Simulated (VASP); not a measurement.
# CdTe (F-43m) in VASP: a series of runs

The runs below take CdTe through single point, with LDA.

All numbers are computed with VASP 6.6.1; they aren't measurements. Logs are shortened: lines on timing, memory, paths and dates and some standing lists are left out, and cuts for length are marked.

## (1) The cell of the first run

The structure is cubic, space group F-43m (No. 216). Conventional cell: a = 6.410 Å, b = 6.410 Å, c = 6.410 Å, α = 90.00°, β = 90.00°, γ = 90.00°. Cd (site symmetry -43m) has 4 Te at 2.78 Å within 3.7 Å. Within 3.7 Å of Te (site symmetry -43m) lie 4 Cd at 2.78 Å.

## (2) Single point, LDA

Contents of INCAR:

```
SYSTEM = CdTe
PREC     = Accurate       ! precision mode
ENCUT    = 500            ! plane-wave cutoff, eV
EDIFF    = 1E-6           ! SCF threshold, eV
ISMEAR   = 0              ! smearing method
SIGMA    = 0.02           ! smearing width, eV
LREAL    = .FALSE.        ! projectors in reciprocal space
LASPH    = .TRUE.         ! aspherical terms in the spheres
NELM     = 120            ! most SCF steps
ALGO     = Normal         ! electronic algorithm
ISIF     = 2              ! what is computed and relaxed
LWAVE    = .FALSE.        ! write WAVECAR
LCHARG   = .FALSE.        ! write CHGCAR
NBANDS   = 16             ! bands
GGA_COMPAT= .FALSE.
```

Contents of KPOINTS:

```
Automatic mesh
0
G
  8 8 8
  0 0 0
```

Contents of POSCAR:

```
CdTe
1.0
    0.0000000000      3.2049167247      3.2049167247
    3.2049167247      0.0000000000      3.2049167247
    3.2049167247      3.2049167247      0.0000000000
Cd Te
1 1
Direct
    0.0000000000      0.0000000000      0.0000000000
    0.7500000000      0.7500000000      0.7500000000
```

Potentials or basis: VASP PAW LDA potentials, release 64 (Cd, Te).

Started as:

```
$ cat potpaw_LDA.64/Cd/POTCAR potpaw_LDA.64/Te/POTCAR > POTCAR
$ mpirun -np 1 vasp_std > vasp.out
```

OUTCAR:

```text
SYSTEM = CdTe
   PREC = Accurate
   ENCUT = 500
   EDIFF = 1E-6
   ISMEAR = 0
   LREAL = .FALSE.
   LASPH = .TRUE.
   NELM = 120
   ISIF = 2

 ion  position               nearest neighbor table
   1  0.000  0.000  0.000-   2 2.78   2 2.78   2 2.78   2 2.78
   2  0.750  0.750  0.750-   1 2.78   1 2.78   1 2.78   1 2.78

  LATTYP: Found a face centered cubic cell.
 ALAT       =     6.4098334494

  Lattice vectors:

 A1 = (   0.0000000000,   3.2049167247,   3.2049167247)
 A2 = (   3.2049167247,   0.0000000000,   3.2049167247)
 A3 = (   3.2049167247,   3.2049167247,   0.0000000000)

Analysis of symmetry for initial positions (statically):
=====================================================================
 Subroutine PRICEL returns:
 Original cell was already a primitive cell.

 Routine SETGRP: Setting up the symmetry group for a
 face centered cubic supercell.

 Subroutine GETGRP returns: Found 24 space group operations
 (whereof 24 operations were pure point group operations)
 out of a pool of 48 trial point group operations.

The static configuration has the point symmetry T_d .

Analysis of symmetry for dynamics (positions and initial velocities):
=====================================================================
 Subroutine PRICEL returns:
 Original cell was already a primitive cell.

 Routine SETGRP: Setting up the symmetry group for a
 face centered cubic supercell.

 Subroutine GETGRP returns: Found 24 space group operations
 (whereof 24 operations were pure point group operations)
 out of a pool of 48 trial point group operations.

The dynamic configuration has the point symmetry T_d .

 Subroutine INISYM returns: Found 24 space group operations
 (whereof 24 operations are pure point group operations),
 and found     1 'primitive' translations

----------------------------------------------------------------------------------------

                                     Primitive cell

  volume of cell :      65.8385

  direct lattice vectors                    reciprocal lattice vectors
     0.000000000  3.204916725  3.204916725    -0.156010294  0.156010294  0.156010294
     3.204916725  0.000000000  3.204916725     0.156010294 -0.156010294  0.156010294
     3.204916725  3.204916725  0.000000000     0.156010294  0.156010294 -0.156010294

  length of vectors
     4.532436698  4.532436698  4.532436698     0.270217755  0.270217755  0.270217755

  position of ions in fractional coordinates (direct lattice)
     0.000000000  0.000000000  0.000000000
     0.750000000  0.750000000  0.750000000

  ion indices of the primitive-cell ions
   primitive index   ion index
                 1           1
                 2           2

----------------------------------------------------------------------------------------

 KPOINTS: Automatic mesh

Automatic generation of k-mesh.
 Grid dimensions read from file:
 generate k-points for:    8    8    8

 Generating k-lattice:

  Cartesian coordinates                     Fractional coordinates (reciprocal lattice)
    -0.019501287  0.019501287  0.019501287     0.125000000  0.000000000  0.000000000
     0.019501287 -0.019501287  0.019501287     0.000000000  0.125000000  0.000000000
     0.019501287  0.019501287 -0.019501287     0.000000000  0.000000000  0.125000000

  Length of vectors
     0.033777219  0.033777219  0.033777219

  Shift w.r.t. Gamma in fractional coordinates (k-lattice)
     0.000000000  0.000000000  0.000000000

 Subroutine IBZKPT returns following result:
 ===========================================

 Found     29 irreducible k-points:

 Following reciprocal coordinates:
            Coordinates               Weight
  0.000000  0.000000  0.000000      1.000000
  0.125000  0.000000  0.000000      8.000000
  0.250000  0.000000  0.000000      8.000000
  0.375000  0.000000  0.000000      8.000000
  0.500000  0.000000  0.000000      4.000000
  0.125000  0.125000  0.000000      6.000000
[... 16 lines left out ...]
  0.500000  0.250000  0.125000     48.000000
 -0.375000  0.250000  0.125000     24.000000
 [... further k-points ...]
   k-points           NKPTS =     29   k-points in BZ     NKDIM =     29   number of bands    NBANDS=     16
   number of dos      NEDOS =    301   number of ions     NIONS =      2
   total plane-waves  NPLWV =  46656
   dimension x,y,z NGX =    36 NGY =   36 NGZ =   36
   dimension x,y,z NGXF=    72 NGYF=   72 NGZF=   72
   ions per type =               1   1
   NGX,Y,Z   is equivalent  to a cutoff of  13.20, 13.20, 13.20 a.u.
   NGXF,Y,Z  is equivalent  to a cutoff of  26.41, 26.41, 26.41 a.u.
 SYSTEM =  CdTe
   PREC   = accura    normal or accurate (medium, high low for compatibility)
   ISTART =      0    job   : 0-new  1-cont  2-samecut
   ICHARG =      2    charge: 1-file 2-atom 10-const
   ISPIN  =      1    spin polarized calculation?
   LNONCOLLINEAR =      F non collinear calculations
   LSORBIT =      F    spin-orbit coupling
   LASPH  =      T    aspherical Exc in radial PAW
   ENCUT  =  500.0 eV  36.75 Ry    6.06 a.u.   8.26  8.26  8.26*2*pi/ulx,y,z
   NELM   =    120;   NELMIN=  2; NELMDL= -5     # of ELM steps
   EDIFF  = 0.1E-05   stopping-criterion for ELM
   LREAL  =      F    real-space projection
   EDIFFG = 0.1E-04   stopping-criterion for IOM
   NSW    =      0    number of steps for IOM
   IBRION =     -1    ionic relax: 0-MD 1-quasi-New 2-CG
   NFREE  =      0    steps in history (QN), initial steepest desc. (CG)
   ISIF   =      2    stress and relaxation
   ISYM   =      2    0-nonsym 1-usesym 2-fastsym
   POTIM  = 0.5000    time-step for ionic-motion
   TEBEG  =    0.0;   TEEND  =   0.0 temperature during run
   PSTRESS=    0.0 pullay stress
   NELECT =      18.0000    total number of electrons
   NUPDOWN=      -1.0000    fix difference up-down
   EMIN   =  10.00;   EMAX   =-10.00  energy-range for DOS
   EFERMI =   0.00;   METHOD = LEGACY
   ISMEAR =     0;   SIGMA  =   0.02  broadening in eV -4-tet -1-fermi 0-gaus
   EFERMI_NEDOS =   21; number of points for ismear=-14 and -15
   IALGO  =     38    algorithm
   IMIX   =      4    mixing-type and parameters
     AMIX     =   0.40;   BMIX     =  1.00
     AMIX_MAG =   1.60;   BMIX_MAG =  1.00
  volume/ion in A,a.u.               =      32.92       222.15
  Fermi-wavevector in a.u.,A,eV,Ry     =   1.062524  2.007880 15.360408  1.128958
  Thomas-Fermi vector in A             =   2.197978
   LORBIT       =      0    0 simple, 1 ext, 2 COOP (PROOUT), +10 PAW based schemes
   GGA     = CA    functional components
   LHFCALC =     F    Hartree Fock is set to
   AEXX    =    0.0000 exact exchange contribution
   IVDW    =     0    specifies the selected vdW correction
   LEPSILON=     F    determine dielectric tensor
   LRPA    =     F    only Hartree local field effects (RPA)
 non-spin polarized calculation
 Gauss-broadening in eV      SIGMA  =   0.02
  energy-cutoff  :      500.00
  volume of cell :       65.84
 maximum number of plane-waves:      1700
 NGX is ok and might be reduce to    36

 number of electron      17.9999995 magnetization

 Free energy of the ion-electron system (eV)
  ---------------------------------------------------
  ext. energy  EPLUGINS =         0.00000000
  ---------------------------------------------------
  free energy    TOTEN  =        -6.05088953 eV

  energy without entropy =       -6.05088953  energy(sigma->0) =       -6.05088953

 E-fermi :   2.6000     XC(G=0):  -9.0902

 val. band max:        2.4667521910   @ k =   0.0000   0.0000   0.0000
 cond. band min:       3.1203764853   @ k =   0.0000   0.0000   0.0000
 fundamental gap:      0.6536242943
 Fermi energy:         2.6000158583

 k-point     1 :       0.0000    0.0000    0.0000
  band No.  band energies     occupation
      1      -8.9692      2.00000
      2      -5.9453      2.00000
      3      -5.9453      2.00000
      4      -5.9453      2.00000
      5      -5.6557      2.00000
      6      -5.6557      2.00000
[... 8 lines left out ...]
     15      11.8604      0.00000
     16      11.8604      0.00000

 k-point     2 :       0.1250    0.0000    0.0000
  band No.  band energies     occupation
      1      -8.9054      2.00000
      2      -5.9330      2.00000
      3      -5.9330      2.00000
      4      -5.8994      2.00000
      5      -5.6569      2.00000
      6      -5.6569      2.00000
[... 8 lines left out ...]
     15      11.0676      0.00000
     16      11.0676      0.00000

 k-point     3 :       0.2500    0.0000    0.0000
  band No.  band energies     occupation
      1      -8.7501      2.00000
      2      -5.9056      2.00000
      3      -5.9056      2.00000
      4      -5.7407      2.00000
      5      -5.6566      2.00000
      6      -5.6566      2.00000
[... 8 lines left out ...]
     15      10.8582      0.00000
     16      10.8582      0.00000

 k-point     4 :       0.3750    0.0000    0.0000
  band No.  band energies     occupation
      1      -8.5955      2.00000
      2      -5.8829      2.00000
      3      -5.8829      2.00000
      4      -5.6507      2.00000
      5      -5.6507      2.00000
      6      -5.4654      2.00000
[... 8 lines left out ...]
     15      11.6830      0.00000
     16      11.6830      0.00000

 k-point     5 :       0.5000    0.0000    0.0000
  band No.  band energies     occupation
      1      -8.5325      2.00000
      2      -5.8752      2.00000
      3      -5.8752      2.00000
      4      -5.6462      2.00000
      5      -5.6462      2.00000
      6      -5.2836      2.00000
[... 8 lines left out ...]
     15      12.7616      0.00000
     16      12.7616      0.00000

 k-point     6 :       0.1250    0.1250    0.0000
  band No.  band energies     occupation
      1      -8.8842      2.00000
      2      -5.9212      2.00000
      3      -5.9212      2.00000
      4      -5.9002      2.00000
      5      -5.6632      2.00000
      6      -5.6508      2.00000
[... 8 lines left out ...]
     15      10.9078      0.00000
     16      11.9946      0.00000

 k-point     7 :       0.2500    0.1250    0.0000
  band No.  band energies     occupation
      1      -8.7597      2.00000
      2      -5.9013      2.00000
      3      -5.8924      2.00000
      4      -5.7898      2.00000
      5      -5.6605      2.00000
      6      -5.6468      2.00000
[... 8 lines left out ...]
     15      11.6932      0.00000
     16      11.7415      0.00000

 k-point     8 :       0.3750    0.1250    0.0000
  band No.  band energies     occupation
      1      -8.6056      2.00000
      2      -5.8797      2.00000
      3      -5.8670      2.00000
      4      -5.6847      2.00000
      5      -5.6430      2.00000
      6      -5.5137      2.00000
[... 8 lines left out ...]
     15      11.5638      0.00000
     16      12.2633      0.00000

 k-point     9 :       0.5000    0.1250    0.0000
  band No.  band energies     occupation
      1      -8.5136      2.00000
      2      -5.8672      2.00000
      3      -5.8581      2.00000
      4      -5.6634      2.00000
      5      -5.6445      2.00000
      6      -5.2700      2.00000
[... 8 lines left out ...]
     15      12.2619      0.00000
     16      12.8134      0.00000
[... 172 lines left out ...]
 k-point    19 :       0.5000    0.3750    0.0000
  band No.  band energies     occupation
      1      -8.4194      2.00000
      2      -5.8009      2.00000
      3      -5.7775      2.00000
      4      -5.7442      2.00000
      5      -5.6284      2.00000
      6      -5.1693      2.00000
[... 8 lines left out ...]
     15      13.2476      0.00000
     16      13.9920      0.00000

 k-point    20 :      -0.3750    0.3750    0.0000
  band No.  band energies     occupation
      1      -8.4120      2.00000
      2      -5.8217      2.00000
      3      -5.7905      2.00000
      4      -5.7098      2.00000
      5      -5.6415      2.00000
      6      -5.0824      2.00000
[... 8 lines left out ...]
     15      12.0857      0.00000
     16      14.8226      0.00000

 k-point    21 :       0.5000    0.5000    0.0000
  band No.  band energies     occupation
      1      -8.3994      2.00000
      2      -5.7798      2.00000
      3      -5.7624      2.00000
      4      -5.7624      2.00000
      5      -5.6222      2.00000
      6      -5.1364      2.00000
[... 8 lines left out ...]
     15      13.2995      0.00000
     16      14.0244      0.00000

 k-point    22 :       0.3750    0.2500    0.1250
  band No.  band energies     occupation
      1      -8.6362      2.00000
      2      -5.8748      2.00000
      3      -5.8617      2.00000
      4      -5.7165      2.00000
      5      -5.6462      2.00000
      6      -5.5774      2.00000
[... 8 lines left out ...]
     15      12.2383      0.00000
     16      12.8229      0.00000

 k-point    23 :       0.5000    0.2500    0.1250
  band No.  band energies     occupation
      1      -8.5154      2.00000
      2      -5.8533      2.00000
      3      -5.8419      2.00000
      4      -5.6891      2.00000
      5      -5.6457      2.00000
      6      -5.3362      2.00000
[... 8 lines left out ...]
     15      12.3890      0.00000
     16      13.0969      0.00000

 k-point    24 :      -0.3750    0.2500    0.1250
  band No.  band energies     occupation
      1      -8.4666      2.00000
      2      -5.8482      2.00000
      3      -5.8335      2.00000
      4      -5.6748      2.00000
      5      -5.6506      2.00000
      6      -5.1801      2.00000
[... 8 lines left out ...]
     15      12.4799      0.00000
     16      13.0560      0.00000

 [... further k-points ...]
[... 5 lines left out ...]
  --------------------------------------------------------------------------------------
  -------------------------------------------------------------------------------------
  Total        0.0997644      0.0997644      0.0997644     -0.0000000     -0.0000000      0.0000000
  in kB        2.4277615      2.4277615      2.4277615     -0.0000000     -0.0000000      0.0000000
  external PRESSURE =       2.4277615 kB  Pullay stress =       0.0000000 kB

 VOLUME and BASIS-vectors are now :
 -----------------------------------------------------------------------------
  energy-cutoff  :      500.00
  volume of cell :       65.84
      direct lattice vectors                 reciprocal lattice vectors
     0.000000000  3.204916725  3.204916725    -0.156010294  0.156010294  0.156010294
     3.204916725  0.000000000  3.204916725     0.156010294 -0.156010294  0.156010294
     3.204916725  3.204916725  0.000000000     0.156010294  0.156010294 -0.156010294

 POSITION                                       TOTAL-FORCE (eV/Angst)
 -----------------------------------------------------------------------------------
      0.00000      0.00000      0.00000         0.000000      0.000000      0.000000
      4.80738      4.80738      4.80738        -0.000000     -0.000000     -0.000000
 -----------------------------------------------------------------------------------
    total drift:                               -0.000000     -0.000000     -0.000000

  FREE ENERGIE OF THE ION-ELECTRON SYSTEM (eV)
  ---------------------------------------------------
  free  energy   TOTEN  =        -6.0508895304 eV

  energy  without entropy=       -6.0508895304  energy(sigma->0) =       -6.05088953
```

Wall time 33 s (1 thread of Intel Xeon 8481C, shared host); peak memory 0.18 GiB.

Results:

* Free energy: -6.0509 eV
* Pressure: 0.2 GPa
* Band gap on the k mesh: 0.65 eV

Levels at points of the mesh, in eV from the valence-band top:
| k point | band 7 | band 8 | band 9 | band 10 | band 11 | band 12 |
| --- | --- | --- | --- | --- | --- | --- |
| (0.00, 0.00, 0.00) | 0.00 | 0.00 | 0.00 | 0.65 | 4.48 | 4.48 |
| (0.50, 0.00, 0.00) | -4.69 | -0.84 | -0.84 | 1.69 | 5.08 | 5.08 |
| (0.50, 0.50, 0.00) | -4.54 | -2.01 | -2.01 | 2.37 | 2.54 | 8.82 |

Caveat: semilocal functionals underestimate gaps, and a narrow one can read as zero; spin-orbit coupling is left out, which moves the levels of the heavy elements.

(Continued in part 2 of 2.)
